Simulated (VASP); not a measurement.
# TiO2 (Ima2) in VASP: single point with r2SCAN+U

Aim: the single point of TiO2 with r2SCAN+U.

Program: VASP 6.6.1. These are calculated values, not measurements. Logs are shortened: lines on timing, memory, paths and dates and some standing lists are left out, and cuts for length are marked.

### Step 1. The cell of the first run

Symmetry: Ima2, No. 46, orthorhombic system. Conventional cell: a = 3.797 Å, b = 9.661 Å, c = 3.797 Å, α = 90.00°, β = 90.00°, γ = 90.00°. Within 2.4 Å of Ti (site symmetry m) lie 6 O at 1.84 to 2.06 Å. Within 2.5 Å of O (site symmetry m) lie 3 Ti at 1.84 to 2.06 Å and 2 O at 2.46 Å. O (site symmetry m) has 3 Ti at 1.95 to 1.99 Å and 2 O at 2.46 Å within 2.6 Å.

### Step 2. Single point, r2SCAN+U (all O atoms moved +0.113 Å, as atom 3 along Cartesian [0 1 0])

POSCAR reads:

```
TiO2
1.0
   -1.8983179345      1.8983179345      4.8307008956
    1.8983179345     -1.8983179345      4.8307008956
    1.8983179345      1.8983179345     -4.8307008956
Ti O
2 4
Direct
    0.0000000000      0.0000000000      0.0000000000
    0.7500000000      0.2500000000      0.5000000000
    0.2357451415      0.2061136456      0.0296314959
    0.9857451415      0.4561136456      0.5296314959
    0.5735178503      0.0438863544      0.5296314959
    0.8235178503      0.7938863544      0.0296314959
```

INCAR.step1 reads:

```
SYSTEM = TiO2
PREC = Accurate
ENCUT = 520
ISMEAR = 0
SIGMA = 0.05
LREAL = .False.
LASPH = .True.
NELM = 150
LMAXMIX = 4
LDAU = .True.
LDAUTYPE = 2
LDAUL = 2 -1
LDAUU = 4 0
LDAUJ = 0 0
NBANDS = 33
GGA = PE
ALGO = Normal
EDIFF = 1E-4
LWAVE = .True.
LCHARG = .False.
```

INCAR.step2 reads:

```
SYSTEM = TiO2
PREC = Accurate
ENCUT = 520
EDIFF = 1E-7
ISMEAR = 0
SIGMA = 0.05
LREAL = .False.
LASPH = .True.
NELM = 150
ALGO = Normal
ISIF = 2
LWAVE = .False.
LCHARG = .True.
LMAXMIX = 4
LDAU = .True.
LDAUTYPE = 2
LDAUL = 2 -1
LDAUU = 4 0
LDAUJ = 0 0
LDAUPRINT = 1
METAGGA = R2SCAN
LMIXTAU = .True.
LELF = .True.
LVHAR = .True.
NBANDS = 33
ISTART = 1
```

KPOINTS reads:

```
regular mesh
0
Gamma
  8 8 8
  0 0 0
```

Potentials or basis: VASP PAW PBE potentials, release 64 (Ti_sv, O).

Started as:

```console
cat potpaw_PBE.64/Ti_sv/POTCAR potpaw_PBE.64/O/POTCAR > POTCAR
cp INCAR.step1 INCAR
mpirun -np 1 vasp_std > vasp.out
cp INCAR.step2 INCAR
mpirun -np 1 vasp_std > vasp.out
```

OUTCAR:

```text
SYSTEM = TiO2
   PREC = Accurate
   ENCUT = 520
   EDIFF = 1E-7
   ISMEAR = 0
   LREAL = .False.
   LASPH = .True.
   NELM = 150
   ISIF = 2
   METAGGA = R2SCAN
   ISTART = 1

 ion  position               nearest neighbor table
   1  0.000  0.000  0.000-   5 1.84   4 1.95   4 1.95   6 1.99   3 1.99   5 2.06
   2  0.750  0.250  0.500-   3 1.84   6 1.95   6 1.95   4 1.99   5 1.99   3 2.06
   3  0.236  0.206  0.030-   2 1.84   1 1.99   2 2.06
   4  0.986  0.456  0.530-   1 1.95   1 1.95   2 1.99
   5  0.574  0.044  0.530-   1 1.84   2 1.99   1 2.06
   6  0.824  0.794  0.030-   2 1.95   2 1.95   1 1.99

  LATTYP: Found a body centered tetragonal cell.
 ALAT       =     3.7966358690
 C/A-ratio  =     2.5447269964

  Lattice vectors:

 A1 = (  -1.8983179345,   1.8983179345,   4.8307008956)
 A2 = (   1.8983179345,  -1.8983179345,   4.8307008956)
 A3 = (   1.8983179345,   1.8983179345,  -4.8307008956)

Analysis of symmetry for initial positions (statically):
=====================================================================
 Subroutine PRICEL returns:
 Original cell was already a primitive cell.

 Routine SETGRP: Setting up the symmetry group for a
 body centered tetragonal supercell.

 Subroutine GETGRP returns: Found  4 space group operations
 (whereof  2 operations were pure point group operations)
 out of a pool of 16 trial point group operations.

The static configuration has the point symmetry C_1h.
 The point group associated with its full space group is C_2v.

Analysis of symmetry for dynamics (positions and initial velocities):
=====================================================================
 Subroutine PRICEL returns:
 Original cell was already a primitive cell.

 Routine SETGRP: Setting up the symmetry group for a
 body centered tetragonal supercell.

 Subroutine GETGRP returns: Found  4 space group operations
 (whereof  2 operations were pure point group operations)
 out of a pool of 16 trial point group operations.

The dynamic configuration has the point symmetry C_1h.
 The point group associated with its full space group is C_2v.

 Subroutine INISYM returns: Found  4 space group operations
 (whereof  2 operations are pure point group operations),
 and found     1 'primitive' translations

----------------------------------------------------------------------------------------

                                     Primitive cell

  volume of cell :      69.6319

  direct lattice vectors                    reciprocal lattice vectors
    -1.898317935  1.898317935  4.830700896     0.000000000  0.263391074  0.103504649
     1.898317935 -1.898317935  4.830700896     0.263391074  0.000000000  0.103504649
     1.898317935  1.898317935 -4.830700896     0.263391074  0.263391074  0.000000000

  length of vectors
     5.526562503  5.526562503  5.526562503     0.282998357  0.282998357  0.372491229

  position of ions in fractional coordinates (direct lattice)
     0.000000000  0.000000000  0.000000000
     0.750000000  0.250000000  0.500000000
     0.235745141  0.206113646  0.029631496
     0.985745141  0.456113646  0.529631496
     0.573517850  0.043886354  0.529631496
     0.823517850  0.793886354  0.029631496

  ion indices of the primitive-cell ions
   primitive index   ion index
                 1           1
                 2           2
                 3           3
                 4           4
                 5           5
                 6           6

[... 107 lines left out ...]
 Gauss-broadening in eV      SIGMA  =   0.05
  energy-cutoff  :      520.00
  volume of cell :       69.63
 maximum number of plane-waves:      1888
 NGX is ok and might be reduce to    42

atom =   1  type =  1  l = 2

 onsite density matrix

spin component  1

  0.1011 -0.0000 -0.0000 -0.0081  0.0000
 -0.0000  0.1024  0.0134 -0.0000  0.0192
 -0.0000  0.0134  0.2412 -0.0000  0.0030
 -0.0081 -0.0000 -0.0000  0.0918 -0.0000
  0.0000  0.0192  0.0030 -0.0000  0.2501

spin component  2

  0.1011 -0.0000 -0.0000 -0.0081  0.0000
 -0.0000  0.1024  0.0134 -0.0000  0.0192
 -0.0000  0.0134  0.2412 -0.0000  0.0030
 -0.0081 -0.0000 -0.0000  0.0918 -0.0000
  0.0000  0.0192  0.0030 -0.0000  0.2501

 occupancies and eigenvectors

  o =  0.0872  v =  0.5013  0.0000  0.0000  0.8653  0.0000  0.0000  0.0000  0.0000  0.0000  0.0000      0.0000  0.0000  0.0000  0.0000  0.0000  0.0000  0.0000  0.0000  0.0000  0.0000
  o =  0.0872  v =  0.0000  0.0000  0.0000  0.0000  0.0000  0.5013  0.0000  0.0000  0.8653  0.0000      0.0000  0.0000  0.0000  0.0000  0.0000  0.0000  0.0000  0.0000  0.0000  0.0000
  o =  0.0988  v =  0.0000 -0.9883  0.0902 -0.0000  0.1234  0.0000  0.0000  0.0000  0.0000  0.0000      0.0000  0.0000  0.0000  0.0000  0.0000  0.0000  0.0000  0.0000  0.0000  0.0000
  o =  0.0988  v =  0.0000  0.0000  0.0000  0.0000  0.0000  0.0000 -0.9883  0.0902 -0.0000  0.1234      0.0000  0.0000  0.0000  0.0000  0.0000  0.0000  0.0000  0.0000  0.0000  0.0000
  o =  0.1058  v =  0.0000  0.0000  0.0000  0.0000  0.0000 -0.8653  0.0000  0.0000  0.5013  0.0000      0.0000  0.0000  0.0000  0.0000  0.0000  0.0000  0.0000  0.0000  0.0000  0.0000
  o =  0.1058  v = -0.8653  0.0000  0.0000  0.5013  0.0000  0.0000  0.0000  0.0000  0.0000  0.0000      0.0000  0.0000  0.0000  0.0000  0.0000  0.0000  0.0000  0.0000  0.0000  0.0000
  o =  0.2405  v =  0.0000  0.0000  0.0000  0.0000  0.0000  0.0000 -0.0385 -0.9283  0.0000  0.3699      0.0000  0.0000  0.0000  0.0000  0.0000  0.0000  0.0000  0.0000  0.0000  0.0000
  o =  0.2405  v =  0.0000 -0.0385 -0.9283  0.0000  0.3699  0.0000  0.0000  0.0000  0.0000  0.0000      0.0000  0.0000  0.0000  0.0000  0.0000  0.0000  0.0000  0.0000  0.0000  0.0000
  o =  0.2544  v =  0.0000  0.1479  0.3608 -0.0000  0.9208  0.0000  0.0000  0.0000  0.0000  0.0000      0.0000  0.0000  0.0000  0.0000  0.0000  0.0000  0.0000  0.0000  0.0000  0.0000
  o =  0.2544  v =  0.0000  0.0000  0.0000  0.0000  0.0000  0.0000  0.1479  0.3608 -0.0000  0.9208      0.0000  0.0000  0.0000  0.0000  0.0000  0.0000  0.0000  0.0000  0.0000  0.0000

atom =   2  type =  1  l = 2

 onsite density matrix

spin component  1

  0.1011  0.0000 -0.0000  0.0081  0.0000
  0.0000  0.1024 -0.0134  0.0000 -0.0192
 -0.0000 -0.0134  0.2412 -0.0000  0.0030
  0.0081  0.0000 -0.0000  0.0918  0.0000
  0.0000 -0.0192  0.0030  0.0000  0.2501

spin component  2

  0.1011  0.0000 -0.0000  0.0081  0.0000
  0.0000  0.1024 -0.0134  0.0000 -0.0192
 -0.0000 -0.0134  0.2412 -0.0000  0.0030
  0.0081  0.0000 -0.0000  0.0918  0.0000
  0.0000 -0.0192  0.0030  0.0000  0.2501

 occupancies and eigenvectors

  o =  0.0872  v = -0.5013  0.0000 -0.0000  0.8653  0.0000  0.0000  0.0000  0.0000  0.0000  0.0000      0.0000  0.0000  0.0000  0.0000  0.0000  0.0000  0.0000  0.0000  0.0000  0.0000
  o =  0.0872  v =  0.0000  0.0000  0.0000  0.0000  0.0000 -0.5013  0.0000 -0.0000  0.8653  0.0000      0.0000  0.0000  0.0000  0.0000  0.0000  0.0000  0.0000  0.0000  0.0000  0.0000
  o =  0.0988  v =  0.0000  0.9883  0.0902  0.0000  0.1234  0.0000  0.0000  0.0000  0.0000  0.0000      0.0000  0.0000  0.0000  0.0000  0.0000  0.0000  0.0000  0.0000  0.0000  0.0000
  o =  0.0988  v =  0.0000  0.0000  0.0000  0.0000  0.0000  0.0000  0.9883  0.0902  0.0000  0.1234      0.0000  0.0000  0.0000  0.0000  0.0000  0.0000  0.0000  0.0000  0.0000  0.0000
  o =  0.1058  v =  0.0000  0.0000  0.0000  0.0000  0.0000 -0.8653  0.0000  0.0000 -0.5013  0.0000      0.0000  0.0000  0.0000  0.0000  0.0000  0.0000  0.0000  0.0000  0.0000  0.0000
  o =  0.1058  v = -0.8653  0.0000  0.0000 -0.5013  0.0000  0.0000  0.0000  0.0000  0.0000  0.0000      0.0000  0.0000  0.0000  0.0000  0.0000  0.0000  0.0000  0.0000  0.0000  0.0000
  o =  0.2405  v =  0.0000  0.0000  0.0000  0.0000  0.0000  0.0000 -0.0385  0.9283  0.0000 -0.3699      0.0000  0.0000  0.0000  0.0000  0.0000  0.0000  0.0000  0.0000  0.0000  0.0000
  o =  0.2405  v =  0.0000 -0.0385  0.9283  0.0000 -0.3699  0.0000  0.0000  0.0000  0.0000  0.0000      0.0000  0.0000  0.0000  0.0000  0.0000  0.0000  0.0000  0.0000  0.0000  0.0000
  o =  0.2544  v =  0.0000 -0.1479  0.3608  0.0000  0.9208  0.0000  0.0000  0.0000  0.0000  0.0000      0.0000  0.0000  0.0000  0.0000  0.0000  0.0000  0.0000  0.0000  0.0000  0.0000
  o =  0.2544  v =  0.0000  0.0000  0.0000  0.0000  0.0000  0.0000 -0.1479  0.3608  0.0000  0.9208      0.0000  0.0000  0.0000  0.0000  0.0000  0.0000  0.0000  0.0000  0.0000  0.0000

 number of electron      48.0000001 magnetization

 Free energy of the ion-electron system (eV)
  ---------------------------------------------------
  ext. energy  EPLUGINS =         0.00000000
  ---------------------------------------------------
  free energy    TOTEN  =       -64.49032785 eV

  energy without entropy =      -64.49032785  energy(sigma->0) =      -64.49032785

 E-fermi :   3.4232     XC(G=0): -11.3465

 val. band max:        3.0096344672   @ k =  -0.3750   0.3750   0.0000
 cond. band min:       6.4322866642   @ k =   0.0000   0.0000   0.0000
 fundamental gap:      3.4226521970
 Fermi energy:         3.4231748125

 k-point     1 :       0.0000    0.0000    0.0000
  band No.  band energies     occupation
      1     -56.4523      2.00000
      2     -56.4005      2.00000
      3     -31.7966      2.00000
      4     -31.5996      2.00000
      5     -31.5538      2.00000
      6     -31.5316      2.00000
[... 853 lines left out ...]
     32       9.9421      0.00000
     33      10.6686      0.00000

 [... further k-points ...]

------------------------ aborting loop because EDIFF is reached ----------------------------------------

  FORCE on cell =-STRESS in cart. coord.  units (eV):
  Direction    XX          YY          ZZ          XY          YZ          ZX
  --------------------------------------------------------------------------------------
  -------------------------------------------------------------------------------------
  Total        2.0833758      4.4795711      2.0454899      0.0000000      0.0000000      0.0000000
  in kB       47.9369237    103.0715901     47.0651981      0.0000000      0.0000000      0.0000000
  external PRESSURE =      66.0245706 kB  Pullay stress =       0.0000000 kB

 VOLUME and BASIS-vectors are now :
 -----------------------------------------------------------------------------
  energy-cutoff  :      520.00
  volume of cell :       69.63
      direct lattice vectors                 reciprocal lattice vectors
    -1.898317935  1.898317935  4.830700896     0.000000000  0.263391074  0.103504649
     1.898317935 -1.898317935  4.830700896     0.263391074  0.000000000  0.103504649
     1.898317935  1.898317935 -4.830700896     0.263391074  0.263391074  0.000000000

 POSITION                                       TOTAL-FORCE (eV/Angst)
 -----------------------------------------------------------------------------------
      0.00000      0.00000      0.00000        -0.000000      1.382420     -0.274943
     -0.00000      1.89832      2.41535         0.000000      1.382420      0.274943
     -0.00000      0.11250      1.99135         0.000000     -1.180253      0.093985
      0.00000      2.01082      4.40670         0.000000     -0.202167      0.181674
      0.00000      2.01082      0.42400         0.000000     -1.180253     -0.093985
     -0.00000      0.11250      7.67006        -0.000000     -0.202167     -0.181674
 -----------------------------------------------------------------------------------
    total drift:                               -0.000000     -0.000281      0.000001

  FREE ENERGIE OF THE ION-ELECTRON SYSTEM (eV)
  ---------------------------------------------------
  free  energy   TOTEN  =       -64.4903278543 eV

  energy  without entropy=      -64.4903278543  energy(sigma->0) =      -64.49032785
```

It took 63 min on 1 thread of Intel Xeon 8259CL, shared host; peak memory 0.39 GiB.

Results:

| Item | Value |
| --- | --- |
| Free energy | -64.4903 eV |
| Pressure | 6.6 GPa |
| Largest force | 1.409 eV/Å |
| Band gap on the k mesh | 3.42 eV (least direct gap 3.65 eV) |

Forces on the atoms (eV/Å):
```
Ti   0.000  1.382 -0.275
Ti   0.000  1.382  0.275
O    0.000 -1.180  0.094
O    0.000 -0.202  0.182
O    0.000 -1.180 -0.094
O    0.000 -0.202 -0.182
```

Eigenvalues of the final occupation matrices:
```csv
site,spin,trace,eigenvalues
site 1 d,1,0.79,0.09 0.10 0.11 0.24 0.25
site 1 d,2,0.79,0.09 0.10 0.11 0.24 0.25
site 2 d,1,0.79,0.09 0.10 0.11 0.24 0.25
site 2 d,2,0.79,0.09 0.10 0.11 0.24 0.25
```

Caveat: the cell differs from its parent crystal (all O atoms moved +0.113 Å, as atom 3 along Cartesian [0 1 0]); the stress differs along the axes, from 5 to 10 GPa; the PAW data sets were made with another functional, which shifts forces and pressure a little.
